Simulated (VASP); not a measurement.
# MoS2 in VASP: single point with PBE+D3(BJ)

Aim: the single point of MoS2 with PBE+D3(BJ).

Program: VASP 6.6.1. These are calculated values, not measurements. Logs are shortened: lines on timing, memory, paths and dates and some standing lists are left out, and cuts for length are marked.

## Step 1: The cell of the first run

The cell holds a slab with vacuum, 3 atoms: a = 3.135 Å, b = 3.135 Å, c = 23.938 Å, α = 90.00°, β = 90.00°, γ = 120.00°.

## Step 2: Single point, PBE+D3(BJ)

Contents of INCAR:

```
SYSTEM = MoS2
PREC = Accurate
ENCUT = 400
EDIFF = 1E-6
ISMEAR = 0
SIGMA = 0.1
LREAL = .False.
LASPH = .True.
NELM = 120
ALGO = Normal
ISIF = 2
LWAVE = .False.
LCHARG = .True.
LDIPOL = .True.
IDIPOL = 3
DIPOL = 0.5 0.5 0.255
GGA = PE
IVDW = 12
LELF = .True.
LVHAR = .True.
LVACPOTAV = .True.
NBANDS = 20
GGA_COMPAT = .False.
NELMDL = -8
```

Contents of KPOINTS:

```
regular mesh
0
Gamma
  12 12 1
  0 0 0
```

Contents of POSCAR:

```
MoS2
1.0
    3.1348191770      0.0000000000      0.0000000000
   -1.5674095885      2.7148330435      0.0000000000
    0.0000000000      0.0000000000     23.9379461696
Mo S
1 2
Direct
    0.0000000000      0.0000000000      0.2552218348
    0.3333333333      0.6666666667      0.3224576173
    0.6666666667      0.3333333333      0.1879860523
```

Potentials or basis: VASP PAW PBE potentials, release 64 (Mo_sv, S).

Launch:

```sh
> cat potpaw_PBE.64/Mo_sv/POTCAR potpaw_PBE.64/S/POTCAR > POTCAR
> mpirun -np 1 vasp_std > vasp.out
```

OUTCAR:

```text
SYSTEM = MoS2
   PREC = Accurate
   ENCUT = 400
   EDIFF = 1E-6
   ISMEAR = 0
   LREAL = .False.
   LASPH = .True.
   NELM = 120
   ISIF = 2
   GGA = PE
   IVDW = 12
   NELMDL = -8
 IVDW          = 12

 ion  position               nearest neighbor table
   1  0.000  0.000  0.255-   3 2.42   2 2.42   3 2.42   2 2.42   3 2.42   2 2.42
   2  0.333  0.667  0.322-   1 2.42   1 2.42   1 2.42
   3  0.667  0.333  0.188-   1 2.42   1 2.42   1 2.42

  LATTYP: Found a hexagonal cell.
 ALAT       =     3.1348191770
 C/A-ratio  =     7.6361489509

  Lattice vectors:

 A1 = (   3.1348191770,   0.0000000000,   0.0000000000)
 A2 = (  -1.5674095885,   2.7148330435,   0.0000000000)
 A3 = (   0.0000000000,   0.0000000000,  23.9379461696)

Analysis of symmetry for initial positions (statically):
=====================================================================
 Subroutine PRICEL returns:
 Original cell was already a primitive cell.

 Routine SETGRP: Setting up the symmetry group for a
 hexagonal supercell.

 Subroutine GETGRP returns: Found 12 space group operations
 (whereof  6 operations were pure point group operations)
 out of a pool of 24 trial point group operations.

The static configuration has the point symmetry C_3v.
 The point group associated with its full space group is D_3d.

Analysis of symmetry for dynamics (positions and initial velocities):
=====================================================================
 Subroutine PRICEL returns:
 Original cell was already a primitive cell.

 Routine SETGRP: Setting up the symmetry group for a
 hexagonal supercell.

 Subroutine GETGRP returns: Found 12 space group operations
 (whereof  6 operations were pure point group operations)
 out of a pool of 24 trial point group operations.

The dynamic configuration has the point symmetry C_3v.
 The point group associated with its full space group is D_3d.

 Subroutine INISYM returns: Found 12 space group operations
 (whereof  6 operations are pure point group operations),
 and found     1 'primitive' translations

----------------------------------------------------------------------------------------

                                     Primitive cell

  volume of cell :     203.7241

  direct lattice vectors                    reciprocal lattice vectors
     3.134819177  0.000000000  0.000000000     0.318997666  0.184173388  0.000000000
    -1.567409588  2.714833044  0.000000000     0.000000000  0.368346776  0.000000000
     0.000000000  0.000000000 23.937946170     0.000000000  0.000000000  0.041774678

  length of vectors
     3.134819177  3.134819177 23.937946170     0.368346776  0.368346776  0.041774678

  position of ions in fractional coordinates (direct lattice)
     0.000000000  0.000000000  0.255221835
     0.333333333  0.666666667  0.322457617
     0.666666667  0.333333333  0.187986052

  ion indices of the primitive-cell ions
   primitive index   ion index
                 1           1
                 2           2
                 3           3

----------------------------------------------------------------------------------------

 KPOINTS: regular mesh

Automatic generation of k-mesh.
 Grid dimensions read from file:
 generate k-points for:   12   12    1

 Generating k-lattice:

  Cartesian coordinates                     Fractional coordinates (reciprocal lattice)
     0.026583139  0.015347782  0.000000000     0.083333333  0.000000000  0.000000000
     0.000000000  0.030695565  0.000000000     0.000000000  0.083333333  0.000000000
     0.000000000  0.000000000  0.041774678     0.000000000  0.000000000  1.000000000

  Length of vectors
     0.030695565  0.030695565  0.041774678

  Shift w.r.t. Gamma in fractional coordinates (k-lattice)
     0.000000000  0.000000000  0.000000000

 Subroutine IBZKPT returns following result:
 ===========================================

 Found     19 irreducible k-points:

 Following reciprocal coordinates:
            Coordinates               Weight
  0.000000  0.000000  0.000000      1.000000
  0.083333  0.000000  0.000000      6.000000
  0.166667  0.000000  0.000000      6.000000
  0.250000 -0.000000  0.000000      6.000000
  0.333333  0.000000  0.000000      6.000000
  0.416667  0.000000  0.000000      6.000000
[... 11 lines left out ...]
  0.333333  0.250000  0.000000     12.000000
  0.333333  0.333333  0.000000      2.000000
   k-points           NKPTS =     19   k-points in BZ     NKDIM =     19   number of bands    NBANDS=     20
   number of dos      NEDOS =    301   number of ions     NIONS =      3
   total plane-waves  NPLWV =  64000
   dimension x,y,z NGX =    20 NGY =   20 NGZ =  160
   dimension x,y,z NGXF=    40 NGYF=   40 NGZF=  320
   ions per type =               1   2
   NGX,Y,Z   is equivalent  to a cutoff of  10.61, 10.61, 11.11 a.u.
   NGXF,Y,Z  is equivalent  to a cutoff of  21.21, 21.21, 22.22 a.u.
 SYSTEM =  MoS2
   PREC   = accura    normal or accurate (medium, high low for compatibility)
   ISTART =      0    job   : 0-new  1-cont  2-samecut
   ICHARG =      2    charge: 1-file 2-atom 10-const
   ISPIN  =      1    spin polarized calculation?
   LNONCOLLINEAR =      F non collinear calculations
   LSORBIT =      F    spin-orbit coupling
   LASPH  =      T    aspherical Exc in radial PAW
   ENCUT  =  400.0 eV  29.40 Ry    5.42 a.u.   5.11  5.11 39.04*2*pi/ulx,y,z
   NELM   =    120;   NELMIN=  2; NELMDL= -8     # of ELM steps
   EDIFF  = 0.1E-05   stopping-criterion for ELM
   LREAL  =      F    real-space projection
   EDIFFG = 0.1E-04   stopping-criterion for IOM
   NSW    =      0    number of steps for IOM
   IBRION =     -1    ionic relax: 0-MD 1-quasi-New 2-CG
   NFREE  =      0    steps in history (QN), initial steepest desc. (CG)
   ISIF   =      2    stress and relaxation
   ISYM   =      2    0-nonsym 1-usesym 2-fastsym
   POTIM  = 0.5000    time-step for ionic-motion
   TEBEG  =    0.0;   TEEND  =   0.0 temperature during run
   PSTRESS=    0.0 pullay stress
   NELECT =      26.0000    total number of electrons
   NUPDOWN=      -1.0000    fix difference up-down
   EMIN   =  10.00;   EMAX   =-10.00  energy-range for DOS
   EFERMI =   0.00;   METHOD = LEGACY
   ISMEAR =     0;   SIGMA  =   0.10  broadening in eV -4-tet -1-fermi 0-gaus
   EFERMI_NEDOS =   21; number of points for ismear=-14 and -15
   IALGO  =     38    algorithm
   IMIX   =      4    mixing-type and parameters
     AMIX     =   0.40;   BMIX     =  1.00
     AMIX_MAG =   1.60;   BMIX_MAG =  1.00
  volume/ion in A,a.u.               =      67.91       458.27
  Fermi-wavevector in a.u.,A,eV,Ry     =   0.824236  1.557581  9.243330  0.679366
  Thomas-Fermi vector in A             =   1.935886
   LORBIT       =      0    0 simple, 1 ext, 2 COOP (PROOUT), +10 PAW based schemes
   GGA     = PE    functional components
   LHFCALC =     F    Hartree Fock is set to
   AEXX    =    0.0000 exact exchange contribution
   IVDW    =    12    specifies the selected vdW correction
   LEPSILON=     F    determine dielectric tensor
   LRPA    =     F    only Hartree local field effects (RPA)
 non-spin polarized calculation
 Gauss-broadening in eV      SIGMA  =   0.10
  energy-cutoff  :      400.00
  volume of cell :      203.72
 maximum number of plane-waves:      3727
   NGX = 11   NGY = 11   NGZ = 79

 dipolmoment           0.000000      0.000000     -0.000106 electrons x Angstroem

 number of electron      26.0000002 magnetization

 dipolmoment           0.000000      0.000000      0.000001 electrons x Angstroem

 Free energy of the ion-electron system (eV)
  ---------------------------------------------------
  ext. energy  EPLUGINS =         0.00000000
  ---------------------------------------------------
  free energy    TOTEN  =       -20.99288877 eV

  energy without entropy =      -20.98301098  energy(sigma->0) =      -20.98794987

 E-fermi :  -1.7054     XC(G=0):  -3.2844

 val. band max:       -1.7440791297   @ k =   0.0000   0.0000   0.0000
 cond. band min:      -1.6995580172   @ k =   0.2500   0.2500   0.0000
 fundamental gap:      0.0445211125
 Fermi energy:        -1.7054315409

 k-point     1 :       0.0000    0.0000    0.0000
  band No.  band energies     occupation
      1     -63.4676      2.00000
      2     -37.5495      2.00000
      3     -37.4132      2.00000
      4     -37.4132      2.00000
      5     -16.6607      2.00000
      6     -15.5504      2.00000
[... 12 lines left out ...]
     19       2.9125      0.00000
     20       3.5421      0.00000

 k-point     2 :       0.0833    0.0000    0.0000
  band No.  band energies     occupation
      1     -63.4646      2.00000
      2     -37.5438      2.00000
      3     -37.4421      2.00000
      4     -37.4198      2.00000
      5     -16.5471      2.00000
      6     -15.5084      2.00000
[... 12 lines left out ...]
     19       3.0743      0.00000
     20       3.6898      0.00000

 k-point     3 :       0.1667    0.0000    0.0000
  band No.  band energies     occupation
      1     -63.4563      2.00000
      2     -37.5289      2.00000
      3     -37.5206      2.00000
      4     -37.4380      2.00000
      5     -16.2228      2.00000
      6     -15.3885      2.00000
[... 12 lines left out ...]
     19       3.5373      0.00000
     20       4.1161      0.00000

 k-point     4 :       0.2500   -0.0000    0.0000
  band No.  band energies     occupation
      1     -63.4450      2.00000
      2     -37.6278      2.00000
      3     -37.5067      2.00000
      4     -37.4625      2.00000
      5     -15.7458      2.00000
      6     -15.2011      2.00000
[... 314 lines left out ...]
 k-point    18 :       0.3333    0.2500    0.0000
  band No.  band energies     occupation
      1     -63.4182      2.00000
      2     -37.7595      2.00000
      3     -37.6382      2.00000
      4     -37.4560      2.00000
      5     -14.6054      2.00000
      6     -14.3495      2.00000
[... 12 lines left out ...]
     19       5.6851      0.00000
     20       6.5616      0.00000

 k-point    19 :       0.3333    0.3333    0.0000
  band No.  band energies     occupation
      1     -63.4166      2.00000
      2     -37.7077      2.00000
      3     -37.7077      2.00000
      4     -37.4532      2.00000
      5     -14.4142      2.00000
      6     -14.4142      2.00000
[... 12 lines left out ...]
     19       6.6854      0.00000
     20       6.6854      0.00000

------------------------ aborting loop because EDIFF is reached ----------------------------------------

 Edisp (eV)   -0.96331

 E8    (eV) :    -0.4172

  FORCE on cell =-STRESS in cart. coord.  units (eV):
  Direction    XX          YY          ZZ          XY          YZ          ZX
  --------------------------------------------------------------------------------------
  -------------------------------------------------------------------------------------
  Total      -0.12824    -0.12824    -0.16880     0.00000     0.00000    -0.00000
  in kB      -1.00852    -1.00852    -1.32752     0.00000     0.00000    -0.00000
  external pressure =       -1.11 kB  Pullay stress =        0.00 kB

 VOLUME and BASIS-vectors are now :
 -----------------------------------------------------------------------------
  energy-cutoff  :      400.00
  volume of cell :      203.72
      direct lattice vectors                 reciprocal lattice vectors
     3.134819177  0.000000000  0.000000000     0.318997666  0.184173388  0.000000000
    -1.567409588  2.714833044  0.000000000     0.000000000  0.368346776  0.000000000
     0.000000000  0.000000000 23.937946170     0.000000000  0.000000000  0.041774678

 POSITION                                       TOTAL-FORCE (eV/Angst)
 -----------------------------------------------------------------------------------
      0.00000      0.00000      6.10949         0.000000      0.000000     -0.000000
     -0.00000      1.80989      7.71897        -0.000000      0.000000     -0.013771
      1.56741      0.90494      4.50000         0.000000      0.000000      0.013771
 -----------------------------------------------------------------------------------
    total drift:                                0.000000     -0.000000      0.000116

  FREE ENERGIE OF THE ION-ELECTRON SYSTEM (eV)
  ---------------------------------------------------
  free  energy   TOTEN  =       -21.9561963507 eV

  energy  without entropy=      -21.9463185633  energy(sigma->0) =      -21.95125746

 vacuum level on the upper side and lower side of the slab         3.360         3.360
```

It took 33 s on 1 thread of Intel Xeon 6975P-C (Granite Rapids), shared host; peak memory 0.26 GiB.

What came out:

```
Free energy                : -21.9562 eV
Largest force              : 0.014 eV/Å
Band gap on the k mesh     : zero (band 13 reaches -1.27 eV, above the bottom of band 14 at -1.74 eV)
Dispersion energy per atom : -0.321 eV
```

Forces in eV/Å, atoms in the order of the input:
```
Mo   0.000  0.000  0.000
S    0.000  0.000 -0.014
S    0.000  0.000  0.014
```

Levels at points of the mesh, in eV from the Fermi level:
| k point | band 11 | band 12 | band 13 | band 14 | band 15 | band 16 |
| --- | --- | --- | --- | --- | --- | --- |
| (0.00, 0.00, 0.00) | -1.15 | -0.84 | -0.84 | -0.04 | -0.04 | 3.24 |
| (0.50, 0.00, 0.00) | -2.85 | -2.25 | -1.47 | 1.30 | 1.89 | 3.40 |
